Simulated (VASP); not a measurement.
# Zr3S (P6_322) in VASP: electric field gradients with PBE

Aim: the electric field gradients of Zr3S with PBE.

Everything below comes from runs of VASP 6.6.1. Logs are shortened: lines on timing, memory, paths and dates and some standing lists are left out, and cuts for length are marked.

### 1 The cell of the first run

Symmetry: P6_322, No. 182, hexagonal system. The conventional cell has a = 5.931 Å, b = 5.931 Å, c = 5.732 Å, α = 90.00°, β = 90.00°, γ = 120.00°. Zr (site symmetry 2) has 2 S at 2.48 Å and 2 Zr at 3.28 Å within 3.3 Å. Within 3.3 Å of S (site symmetry 32) lie 6 Zr at 2.48 Å.

### 2 Electric field gradients, PBE

INCAR

```
SYSTEM = Zr3S
ALGO     = Normal         ! electronic algorithm
EDIFF    = 1E-8           ! SCF threshold, eV
ENCUT    = 520            ! plane-wave cutoff, eV
GGA      = PE             ! functional
ISIF     = 2              ! what is computed and relaxed
ISMEAR   = -1             ! smearing method
LASPH    = .True.         ! aspherical terms in the spheres
LCHARG   = .False.        ! write CHGCAR
LEFG     = .True.       
LREAL    = .False.        ! projectors in reciprocal space
LWAVE    = .False.        ! write WAVECAR
NBANDS   = 52             ! bands
NELM     = 60             ! most SCF steps
PREC     = Accurate       ! precision mode
SIGMA    = 0.15           ! smearing width, eV
```

KPOINTS

```
k-points
0
Gamma
  6 6 6
  0 0 0
```

POSCAR

```
Zr3S
1.0
    5.9306111457      0.0000000000      0.0000000000
   -2.9653055729      5.1360599122      0.0000000000
    0.0000000000      0.0000000000      5.7319814682
Zr S
6 2
Direct
    0.3192782334      0.0000000000      0.0000000000
    0.3192782334      0.3192782334      0.5000000000
    0.0000000000      0.3192782334      0.0000000000
    0.6807217666      0.0000000000      0.5000000000
    0.6807217666      0.6807217666      0.0000000000
    0.0000000000      0.6807217666      0.5000000000
    0.3333333333      0.6666666667      0.2500000000
    0.6666666667      0.3333333333      0.7500000000
```

Potentials or basis: VASP PAW PBE potentials, release 64 (Zr_sv, S).

Launch:

```
$ cat potpaw_PBE.64/Zr_sv/POTCAR potpaw_PBE.64/S/POTCAR > POTCAR
$ mpirun -np 1 vasp_std > vasp.out
```

OUTCAR:

```text
SYSTEM = Zr3S
   EDIFF = 1E-8
   ENCUT = 520
   GGA = PE
   ISIF = 2
   ISMEAR = -1
   LASPH = .True.
   LREAL = .False.
   NELM = 60
   PREC = Accurate

 ion  position               nearest neighbor table
   1  0.319  0.000  0.000-   7 2.48   8 2.48   5 3.28   3 3.28   6 3.44   6 3.44   2 3.44   2 3.44
                             3 3.50   5 3.50   5 3.50   3 3.50   4 3.58   4 3.58
   2  0.319  0.319  0.500-   8 2.48   7 2.48   4 3.28   6 3.28   3 3.44   3 3.44   1 3.44   1 3.44
                             6 3.50   4 3.50   6 3.50   4 3.50   5 3.58   5 3.58
   3  0.000  0.319  0.000-   8 2.48   7 2.48   1 3.28   5 3.28   2 3.44   2 3.44   4 3.44   4 3.44
                             1 3.50   5 3.50   5 3.50   1 3.50   6 3.58   6 3.58
   4  0.681  0.000  0.500-   8 2.48   7 2.48   2 3.28   6 3.28   3 3.44   3 3.44   5 3.44   5 3.44
                             6 3.50   2 3.50   2 3.50   6 3.50   1 3.58   1 3.58
   5  0.681  0.681  0.000-   7 2.48   8 2.48   1 3.28   3 3.28   6 3.44   6 3.44   4 3.44   4 3.44
                             3 3.50   1 3.50   3 3.50   1 3.50   2 3.58   2 3.58
   6  0.000  0.681  0.500-   7 2.48   8 2.48   4 3.28   2 3.28   5 3.44   5 3.44   1 3.44   1 3.44
                             4 3.50   2 3.50   2 3.50   4 3.50   3 3.58   3 3.58
   7  0.333  0.667  0.250-   6 2.48   1 2.48   4 2.48   3 2.48   5 2.48   2 2.48
   8  0.667  0.333  0.750-   3 2.48   4 2.48   1 2.48   6 2.48   2 2.48   5 2.48

  LATTYP: Found a hexagonal cell.
 ALAT       =     5.9306111457
 C/A-ratio  =     0.9665077219

  Lattice vectors:

 A1 = (   5.9306111457,   0.0000000000,   0.0000000000)
 A2 = (  -2.9653055729,   5.1360599122,   0.0000000000)
 A3 = (   0.0000000000,   0.0000000000,   5.7319814682)

Analysis of symmetry for initial positions (statically):
=====================================================================
 Subroutine PRICEL returns:
 Original cell was already a primitive cell.

 Routine SETGRP: Setting up the symmetry group for a
 hexagonal supercell.

 Subroutine GETGRP returns: Found 12 space group operations
 (whereof  6 operations were pure point group operations)
 out of a pool of 24 trial point group operations.

The static configuration has the point symmetry D_3 .
 The point group associated with its full space group is D_6 .
[... 1504 lines left out ...]

  FORCE on cell =-STRESS in cart. coord.  units (eV):
  Direction    XX          YY          ZZ          XY          YZ          ZX
  --------------------------------------------------------------------------------------
  -------------------------------------------------------------------------------------
  Total        0.0365640      0.0365640      0.0247947     -0.0000000      0.0000000      0.0000000
  in kB        0.3355290      0.3355290      0.2275282     -0.0000000      0.0000000      0.0000000
  external PRESSURE =       0.2995288 kB  Pullay stress =       0.0000000 kB

 VOLUME and BASIS-vectors are now :
 -----------------------------------------------------------------------------
  energy-cutoff  :      520.00
  volume of cell :      174.60
      direct lattice vectors                 reciprocal lattice vectors
     5.930611146  0.000000000  0.000000000     0.168616686  0.097350889  0.000000000
    -2.965305573  5.136059912  0.000000000     0.000000000  0.194701779  0.000000000
     0.000000000  0.000000000  5.731981468     0.000000000  0.000000000  0.174459741

 POSITION                                       TOTAL-FORCE (eV/Angst)
 -----------------------------------------------------------------------------------
      1.89352      0.00000      0.00000        -0.003699     -0.000000      0.000000
      0.94676      1.63983      2.86599        -0.001849     -0.003203     -0.000000
     -0.94676      1.63983      0.00000         0.001849     -0.003203     -0.000000
      4.03710      0.00000      2.86599         0.003699     -0.000000      0.000000
      2.01855      3.49623      0.00000         0.001849      0.003203      0.000000
     -2.01855      3.49623      2.86599        -0.001849      0.003203     -0.000000
     -0.00000      3.42404      1.43300        -0.000000     -0.000000     -0.000000
      2.96531      1.71202      4.29899        -0.000000      0.000000      0.000000
 -----------------------------------------------------------------------------------
    total drift:                                0.000001     -0.000001      0.000000

  FREE ENERGIE OF THE ION-ELECTRON SYSTEM (eV)
  ---------------------------------------------------
  free  energy   TOTEN  =       -65.6424379763 eV

  energy  without entropy=      -65.2224119743  energy(sigma->0) =      -65.43242498

 Electric field gradients (V/A^2)
---------------------------------------------------------------------
 ion       V_xx      V_yy      V_zz      V_xy      V_xz      V_yz
---------------------------------------------------------------------
   1      11.166   -13.916     2.750    -0.000     0.000    50.961
   2      -7.645     4.896     2.750    10.861   -44.134    25.481
   3      -7.645     4.896     2.750   -10.861   -44.134   -25.481
   4      11.166   -13.916     2.750    -0.000    -0.000   -50.961
   5      -7.645     4.896     2.750    10.861    44.134   -25.481
   6      -7.645     4.896     2.750   -10.861    44.134    25.481
   7       1.737     1.737    -3.474    -0.001     0.000     0.000
   8       1.737     1.737    -3.474    -0.001    -0.000    -0.000
---------------------------------------------------------------------

 Electric field gradients after diagonalization (V/A^2)
 (convention: |V_zz| > |V_xx| > |V_yy|)
----------------------------------------------------------------------
 ion       V_xx      V_yy      V_zz     asymmetry (V_yy - V_xx)/ V_zz
----------------------------------------------------------------------
   1      46.055    11.166   -57.221       0.610
   2      46.055    11.166   -57.221       0.610
   3      46.055    11.166   -57.221       0.610
   4      46.055    11.166   -57.221       0.610
   5      46.055    11.166   -57.221       0.610
   6      46.055    11.166   -57.221       0.610
   7       1.738     1.736    -3.474       0.000
   8       1.738     1.736    -3.474       0.000
----------------------------------------------------------------------

           NMR quadrupolar parameters

 Cq : quadrupolar parameter    Cq=e*Q*V_zz/h
 eta: asymmetry parameters     (V_yy - V_xx)/ V_zz
 Q  : nuclear electric quadrupole moment in mb (millibarn)
----------------------------------------------------------------------
 ion       Cq(MHz)       eta       Q (mb)
----------------------------------------------------------------------
   1      -0.138       0.610       1.000
   2      -0.138       0.610       1.000
   3      -0.138       0.610       1.000
   4      -0.138       0.610       1.000
   5      -0.138       0.610       1.000
   6      -0.138       0.610       1.000
   7      -0.008       0.000       1.000
   8      -0.008       0.000       1.000
----------------------------------------------------------------------
```

OSZICAR:

```text
N       E                     dE             d eps       ncg     rms          rms(c)
DAV:   1     0.882142347324E+03    0.88214E+03   -0.43981E+04  2912   0.159E+03
DAV:   2     0.114239548871E+02   -0.87072E+03   -0.85172E+03  3400   0.467E+02
DAV:   3    -0.621991681523E+02   -0.73623E+02   -0.72388E+02  4416   0.106E+02
DAV:   4    -0.690801280114E+02   -0.68810E+01   -0.68515E+01  4504   0.285E+01
DAV:   5    -0.695836000709E+02   -0.50347E+00   -0.50323E+00  4056   0.598E+00    0.314E+01
DAV:   6    -0.659188499317E+02    0.36648E+01   -0.10813E+01  3236   0.130E+01    0.134E+01
DAV:   7    -0.656543900589E+02    0.26446E+00   -0.32653E+00  4144   0.639E+00    0.429E+00
DAV:   8    -0.656454294803E+02    0.89606E-02   -0.54218E-01  3580   0.233E+00    0.104E+00
DAV:   9    -0.656417048433E+02    0.37246E-02   -0.81648E-02  3640   0.921E-01    0.597E-01
DAV:  10    -0.656424737946E+02   -0.76895E-03   -0.16128E-02  3812   0.689E-01    0.900E-02
DAV:  11    -0.656424532722E+02    0.20522E-04   -0.58166E-04  3952   0.116E-01    0.843E-02
DAV:  12    -0.656424403626E+02    0.12910E-04   -0.32513E-05  3944   0.290E-02    0.350E-02
DAV:  13    -0.656424383773E+02    0.19853E-05   -0.19986E-05  3832   0.181E-02    0.404E-03
DAV:  14    -0.656424381316E+02    0.24570E-06   -0.22074E-06  4232   0.438E-03    0.762E-04
DAV:  15    -0.656424379824E+02    0.14923E-06   -0.70642E-08  3008   0.108E-03    0.760E-04
DAV:  16    -0.656424379763E+02    0.60681E-08   -0.19929E-08  2408   0.647E-04
   1 F= -.65642438E+02 E0= -.65432425E+02  d E =-.420026E+00
```

stdout:

```text
POSCAR found type information on POSCAR ZrS
 POSCAR found :  2 types and       8 ions
 scaLAPACK will be used
 LDA part: xc-table for (Slater+PW92), standard interpolation
 POSCAR, INCAR and KPOINTS ok, starting setup
 FFT: planning ... GRIDC
 FFT: planning ... GRID_SOFT
 FFT: planning ... GRID
 WAVECAR not read
 entering main loop
ion   1

ion   2
     0.0000523    -1.5399124    -2.7921912    -0.5500842     4.8362170     0.8890688
     0.0000720    -1.5399124    -2.7921912    -0.5500842     4.8362170     0.8890688
     0.0000992    -1.5399123    -2.7921911    -0.5500842     4.8362169     0.8890688
     0.0001366    -1.5399123    -2.7921911    -0.5500842     4.8362168     0.8890688

     0.0000523   -10.6805499   -24.7430487    -2.3579993    42.8562175     6.1664182
     0.0000720   -10.6800367   -24.7420891    -2.3581302    42.8545554     6.1661219
     0.0000992   -10.6791946   -24.7405286    -2.3583463    42.8518525     6.1656357
     0.0001366   -10.6778189   -24.7380018    -2.3587018    42.8474759     6.1648414
[... 31 lines left out ...]
     0.0000523    10.6805497   -24.7430487    -2.3579993   -42.8562175     6.1664182
     0.0000720    10.6800365   -24.7420891    -2.3581302   -42.8545554     6.1661219
     0.0000992    10.6791944   -24.7405286    -2.3583463   -42.8518525     6.1656357
     0.0001366    10.6778187   -24.7380018    -2.3587018   -42.8474759     6.1648414

ion   7

ion   8
```

Wall time 4.6 min (1 thread of Intel Xeon Platinum 8559C (Emerald Rapids), shared host); peak memory 0.41 GiB.

What came out:

| Item | Value |
| --- | --- |
| Free energy | -65.6424 eV |
| Pressure | 0.0 GPa |
| Largest force | 0.004 eV/Å |
| Band gap on the k mesh | zero (bands 42 and 43 overlap by 0.10 eV) |
| Largest electric field gradient by atom | Zr -57.2; S -3.5 V/Å² |

Forces on the atoms (eV/Å):
```
Zr  -0.004  0.000  0.000
Zr  -0.002 -0.003  0.000
Zr   0.002 -0.003  0.000
Zr   0.004  0.000  0.000
Zr   0.002  0.003  0.000
Zr  -0.002  0.003  0.000
S    0.000  0.000  0.000
S    0.000  0.000  0.000
```

Electric field gradients, principal values (V/Å²):
| atom | least | middle | greatest (by size) |
| --- | --- | --- | --- |
| 1 Zr | 11.166 | 46.055 | -57.221 |
| 2 Zr | 11.166 | 46.055 | -57.221 |
| 3 Zr | 11.166 | 46.055 | -57.221 |
| 4 Zr | 11.166 | 46.055 | -57.221 |
| 5 Zr | 11.166 | 46.055 | -57.221 |
| 6 Zr | 11.166 | 46.055 | -57.221 |
| 7 S | 1.736 | 1.738 | -3.474 |
| 8 S | 1.736 | 1.738 | -3.474 |

Caveat: without QUAD_EFG the Cq values of the log hold for a quadrupole moment of 1 mb, not for the nuclei.
